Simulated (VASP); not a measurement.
# SnSe2 in VASP: notebook

The runs below take SnSe2 through single point, with PBE, PBE+D4.

Everything below comes from runs of VASP 6.6.1. Logs are shortened: lines on timing, memory, paths and dates and some standing lists are left out, and cuts for length are marked.

## (1) The cell of the first run

The structure is trigonal, space group P-3m1 (No. 164). Conventional cell: a = 3.949 Å, b = 3.949 Å, c = 6.887 Å, α = 90.00°, β = 90.00°, γ = 120.00°. Within 3.7 Å of Sn (site symmetry -3m) lie 6 Se at 2.77 Å. Within 3.7 Å of Se (site symmetry 3m) lie 3 Sn at 2.77 Å.

## (2) Single point, PBE, non-collinear spin, zero start, spin-orbit coupling

Input file INCAR:

```
ALGO     = Normal         # electronic algorithm
EDIFF    = 1E-6           # SCF threshold, eV
ENCUT    = 500            # plane-wave cutoff, eV
GGA      = PE             # functional
GGA_COMPAT= False        
ISIF     = 2              # what is computed and relaxed
ISMEAR   = 0              # smearing method
LASPH    = True           # aspherical terms in the spheres
LCHARG   = False          # write CHGCAR
LNONCOLLINEAR= True           # non-collinear magnetism
LORBIT   = 11             # projections on sites
LORBMOM  = True         
LREAL    = False          # projectors in reciprocal space
LSORBIT  = True           # spin-orbit coupling
LWAVE    = False          # write WAVECAR
MAGMOM   = 0 0 0 0 0 0 0 0 0 # initial moments
NBANDS   = 39             # bands
NELM     = 200            # most SCF steps
PREC     = Accurate       # precision mode
SIGMA    = 0.02           # smearing width, eV
```

Input file KPOINTS:

```
k-points
0
Gamma
  12 12 4
```

Input file POSCAR:

```
SnSe2
1.0
    3.9491057596      0.0000000000      0.0000000000
   -1.9745528798      3.4200259101      0.0000000000
    0.0000000000      0.0000000000      6.8874478149
Sn Se
1 2
Direct
    0.0000000000      0.0000000000      0.0000000000
    0.6666666667      0.3333333333      0.7712614523
    0.3333333333      0.6666666667      0.2287385477
```

Potentials or basis: VASP PAW PBE potentials, release 64 (Sn_d, Se).

Launch:

```console
cat potpaw_PBE.64/Sn_d/POTCAR potpaw_PBE.64/Se/POTCAR > POTCAR
mpirun -np 1 vasp_ncl > vasp.out
```

OUTCAR:

```text
EDIFF = 1E-6
   ENCUT = 500
   GGA = PE
   ISIF = 2
   ISMEAR = 0
   LASPH = True
   LNONCOLLINEAR = True
   LORBIT = 11
   LREAL = False
   LSORBIT = True
   NELM = 200
   PREC = Accurate

 ion  position               nearest neighbor table
   1  0.000  0.000  0.000-   2 2.77   3 2.77   2 2.77   3 2.77   2 2.77   3 2.77
   2  0.667  0.333  0.771-   1 2.77   1 2.77   1 2.77
   3  0.333  0.667  0.229-   1 2.77   1 2.77   1 2.77

  LATTYP: Found a hexagonal cell.
 ALAT       =     3.9491057596
 C/A-ratio  =     1.7440525107

  Lattice vectors:

 A1 = (   3.9491057596,   0.0000000000,   0.0000000000)
 A2 = (  -1.9745528798,   3.4200259101,   0.0000000000)
 A3 = (   0.0000000000,   0.0000000000,   6.8874478149)

Analysis of symmetry for initial positions (statically):
=====================================================================
 Subroutine PRICEL returns:
 Original cell was already a primitive cell.

 Routine SETGRP: Setting up the symmetry group for a
 hexagonal supercell.

 Subroutine GETGRP returns: Found 12 space group operations
 (whereof 12 operations were pure point group operations)
 out of a pool of 24 trial point group operations.

The static configuration has the point symmetry D_3d.

Analysis of symmetry for dynamics (positions and initial velocities):
=====================================================================
 Subroutine PRICEL returns:
 Original cell was already a primitive cell.

 Routine SETGRP: Setting up the symmetry group for a
 hexagonal supercell.

 Subroutine GETGRP returns: Found 12 space group operations
 (whereof 12 operations were pure point group operations)
 out of a pool of 24 trial point group operations.

The dynamic configuration has the point symmetry D_3d.

Analysis of structural, dynamic, and magnetic symmetry:
=====================================================================
 Subroutine PRICEL returns:
 Original cell was already a primitive cell.

 Routine SETGRP: Setting up the symmetry group for a
 hexagonal supercell.

 Subroutine GETGRP returns: Found 12 space group operations
 (whereof 12 operations were pure point group operations)
 out of a pool of 24 trial point group operations.

The overall configuration has the point symmetry D_3d.

 Subroutine INISYM returns: Found 12 space group operations
 (whereof 12 operations are pure point group operations),
 and found     1 'primitive' translations

----------------------------------------------------------------------------------------

                                     Primitive cell
[... 1165 lines left out ...]
     -0.00000      2.28002      1.57542         0.000000     -0.000000     -0.027421
 -----------------------------------------------------------------------------------
    total drift:                                0.000000      0.000000     -0.000000

  FREE ENERGIE OF THE ION-ELECTRON SYSTEM (eV)
  ---------------------------------------------------
  free  energy   TOTEN  =       -11.9458066027 eV

  energy  without entropy=      -11.9458066027  energy(sigma->0) =      -11.94580660

 orbital moment (x)

 # of ion     p       d       tot
 ----------------------------------------
  1         0.000  -0.000  -0.000
  2        -0.000  -0.000  -0.000
  3        -0.000  -0.000  -0.000
 ----------------------------------------
           -0.000  -0.000  -0.000

 orbital moment (y)

 # of ion     p       d       tot
 ----------------------------------------
  1         0.000   0.000   0.000
  2        -0.000  -0.000  -0.000
  3        -0.000  -0.000  -0.000
 ----------------------------------------
           -0.000  -0.000  -0.000

 orbital moment (z)

 # of ion     p       d       tot
 ----------------------------------------
  1         0.000   0.000   0.000
  2         0.000  -0.000  -0.000
  3         0.000  -0.000  -0.000
 ----------------------------------------
            0.000   0.000   0.000

 Spin-Orbit-Coupling matrix elements

 Ion:    1  E_soc:     -0.0892076
 l=   1
     0.0000000    -0.0089043    -0.0088078
    -0.0089043     0.0000000    -0.0089043
    -0.0088078    -0.0089043     0.0000000
 l=   2
     0.0000000    -0.0011907     0.0000000    -0.0011907    -0.0047977
    -0.0011907     0.0000000    -0.0036203    -0.0011862    -0.0011907
     0.0000000    -0.0036203     0.0000000    -0.0036203     0.0000000
    -0.0011907    -0.0011862    -0.0036203     0.0000000    -0.0011907
    -0.0047977    -0.0011907     0.0000000    -0.0011907     0.0000000
 l=   3
     0.0000000     0.0000000     0.0000000     0.0000000     0.0000000     0.0000000     0.0000000
     0.0000000     0.0000000     0.0000000     0.0000000     0.0000000     0.0000000     0.0000000
     0.0000000     0.0000000     0.0000000     0.0000000     0.0000000     0.0000000     0.0000000
     0.0000000     0.0000000     0.0000000     0.0000000     0.0000000     0.0000000     0.0000000
[... 29 lines left out ...]
 l=   2
     0.0000000    -0.0000001     0.0000000    -0.0000001    -0.0000024
    -0.0000001     0.0000000     0.0000018     0.0000035    -0.0000001
     0.0000000     0.0000018     0.0000000     0.0000018     0.0000000
    -0.0000001     0.0000035     0.0000018     0.0000000    -0.0000001
    -0.0000024    -0.0000001     0.0000000    -0.0000001     0.0000000
 l=   3
     0.0000000     0.0000000     0.0000000     0.0000000     0.0000000     0.0000000     0.0000000
     0.0000000     0.0000000     0.0000000     0.0000000     0.0000000     0.0000000     0.0000000
     0.0000000     0.0000000     0.0000000     0.0000000     0.0000000     0.0000000     0.0000000
     0.0000000     0.0000000     0.0000000     0.0000000     0.0000000     0.0000000     0.0000000
     0.0000000     0.0000000     0.0000000     0.0000000     0.0000000     0.0000000     0.0000000
     0.0000000     0.0000000     0.0000000     0.0000000     0.0000000     0.0000000     0.0000000
     0.0000000     0.0000000     0.0000000     0.0000000     0.0000000     0.0000000     0.0000000

 total charge

# of ion       s       p       d       tot
------------------------------------------
    1        1.067   0.956  10.072  12.095
    2        1.483   2.284   0.022   3.789
    3        1.483   2.284   0.022   3.789
--------------------------------------------------
tot          4.033   5.524  10.115  19.672

 magnetization (x)

# of ion       s       p       d       tot
------------------------------------------
    1       -0.000   0.000   0.000  -0.000
    2        0.000   0.000   0.000   0.000
    3        0.000   0.000   0.000   0.000
--------------------------------------------------
tot          0.000   0.000   0.000   0.000

 magnetization (y)

# of ion       s       p       d       tot
------------------------------------------
    1        0.000   0.000   0.000   0.000
    2       -0.000   0.000  -0.000  -0.000
    3        0.000   0.000  -0.000  -0.000
--------------------------------------------------
tot         -0.000   0.000  -0.000  -0.000

 magnetization (z)

# of ion       s       p       d       tot
------------------------------------------
    1       -0.000   0.000   0.000   0.000
    2        0.000   0.000   0.000   0.000
    3        0.000   0.000   0.000   0.000
--------------------------------------------------
tot         -0.000   0.000   0.000   0.000
```

OSZICAR:

```text
N       E                     dE             d eps       ncg     rms          rms(c)
DAV:   1     0.241873646989E+03    0.24187E+03   -0.11099E+04  5625   0.141E+03
DAV:   2     0.249381881730E+02   -0.21694E+03   -0.20564E+03  5627   0.409E+02
DAV:   3    -0.103527429292E+02   -0.35291E+02   -0.34323E+02  6406   0.146E+02
DAV:   4    -0.121751586682E+02   -0.18224E+01   -0.18108E+01  6497   0.366E+01
DAV:   5    -0.122231336896E+02   -0.47975E-01   -0.47960E-01  7537   0.611E+00    0.454E+00
DAV:   6    -0.119573527074E+02    0.26578E+00   -0.33772E-01  7812   0.753E+00    0.290E+00
DAV:   7    -0.119449592214E+02    0.12393E-01   -0.14493E-01  6256   0.231E+00    0.115E+00
DAV:   8    -0.119449788404E+02   -0.19619E-04   -0.74841E-03  7197   0.852E-01    0.571E-01
DAV:   9    -0.119455077069E+02   -0.52887E-03   -0.13187E-03  6736   0.296E-01    0.149E-01
DAV:  10    -0.119457495495E+02   -0.24184E-03   -0.27327E-04  6793   0.185E-01    0.511E-02
DAV:  11    -0.119457904401E+02   -0.40891E-04   -0.86285E-05  6422   0.617E-02    0.165E-02
DAV:  12    -0.119458063710E+02   -0.15931E-04   -0.23379E-05  5917   0.309E-02    0.769E-03
DAV:  13    -0.119458066027E+02   -0.23168E-06   -0.12257E-06  6162   0.757E-03
   1 F= -.11945807E+02 E0= -.11945807E+02  d E =-.300648E-22  mag=     0.0000    -0.0000     0.0000
```

Wall time 8.8 min (1 thread of Intel Xeon 8259CL, shared host); peak memory 0.6 GiB.

Results:

* Free energy: -11.9458 eV
* Pressure: -1.3 GPa
* Largest force: 0.027 eV/Å
* Net moment: 0.00 μB per cell
* Valence electrons inside the program's atomic spheres: Sn 12.10; Se 3.79

Forces in eV/Å, atoms in the order of the input:
```
Sn   0.000  0.000  0.000
Se   0.000  0.000  0.027
Se   0.000  0.000 -0.027
```

Stress tensor (GPa, compression positive):
```
-1.88  0.00  0.00
 0.00 -1.88  0.00
 0.00  0.00 -0.20
```

Moments on the atoms (μB; x, y, z):
```
Sn  0.00 0.00 0.00
Se  0.00 0.00 0.00
Se  0.00 0.00 0.00
```

Caveat: this functional lacks dispersion, which binds layers or chains, so the pressure and a relaxed spacing across them are unreliable.

## (3) Single point, PBE+D4

This run uses another cell than the first one, of 29.89 Å³/atom.

Input file INCAR:

```
PREC = Accurate
ENCUT = 500
EDIFF = 1E-6
ISMEAR = 0
SIGMA = 0.02
LREAL = False
LASPH = True
NELM = 120
ALGO = Normal
ISIF = 2
LWAVE = False
LCHARG = False
GGA = PE
IVDW = 13
NBANDS = 20
GGA_COMPAT = False
```

Input file KPOINTS:

```
regular mesh
0
Gamma
  12 12 4
```

Input file POSCAR:

```
SnSe2
1.0
    3.7168053004      0.0009452489      0.0000000000
   -1.8575414047      3.3828865725      0.0000000000
    0.0000000000      0.0000000000      7.1307638869
Sn Se
1 2
Direct
    0.0000000000      0.0000000000      0.0000000000
    0.6684625866      0.3369978177      0.7736711961
    0.3315374134      0.6630021823      0.2263288039
```

Potentials or basis: VASP PAW PBE potentials, release 64 (Sn_d, Se).

Launch:

```console
cat potpaw_PBE.64/Sn_d/POTCAR potpaw_PBE.64/Se/POTCAR > POTCAR
mpirun -np 1 vasp_std > vasp.out
```

It took 6.7 min on 1 thread of Oxide Virtual Turin-like, shared host; peak memory 0.53 GiB.

Results (log left out):

```yaml
Free_energy: -12.8706 eV
Pressure: -0.5 GPa
Largest_force: 0.008 eV/Å
Band_gap_on_the_k_mesh: 0.37 eV (least direct gap 0.99 eV)
Dispersion_energy_per_atom: -0.346 eV
```

Forces in eV/Å, atoms in the order of the input:
```
Sn   0.000  0.000  0.000
Se   0.000  0.000  0.008
Se   0.000  0.000 -0.008
```

Stress tensor (GPa, compression positive):
```
 1.83 -0.02  0.00
-0.02 -1.83  0.00
 0.00  0.00 -1.53
```

Levels at points of the mesh, in eV from the valence-band top:
| k point | band 11 | band 12 | band 13 | band 14 | band 15 | band 16 |
| --- | --- | --- | --- | --- | --- | --- |
| (0.00, 0.00, 0.00) | -0.44 | -0.39 | -0.10 | 1.05 | 2.95 | 4.40 |
| (0.50, 0.00, 0.00) | -2.45 | -1.09 | -0.60 | 0.59 | 3.56 | 5.23 |
| (0.00, 0.50, 0.00) | -2.05 | -1.12 | -0.25 | 0.97 | 4.03 | 5.41 |
| (0.50, 0.50, 0.00) | -2.45 | -1.09 | -0.61 | 0.58 | 3.56 | 5.23 |
| (0.00, 0.00, 0.50) | -0.46 | -0.36 | -0.07 | 1.93 | 2.87 | 4.33 |
| (0.50, 0.00, 0.50) | -2.30 | -0.94 | -0.69 | 0.37 | 3.85 | 4.59 |
| (0.00, 0.50, 0.50) | -2.01 | -0.96 | -0.33 | 0.66 | 4.18 | 4.69 |
| (0.50, 0.50, 0.50) | -2.31 | -0.94 | -0.69 | 0.37 | 3.84 | 4.59 |

Caveat: semilocal functionals underestimate gaps, and a narrow one can read as zero; spin-orbit coupling is left out, which moves the levels of the heavy elements. A k mesh can miss the band edges.
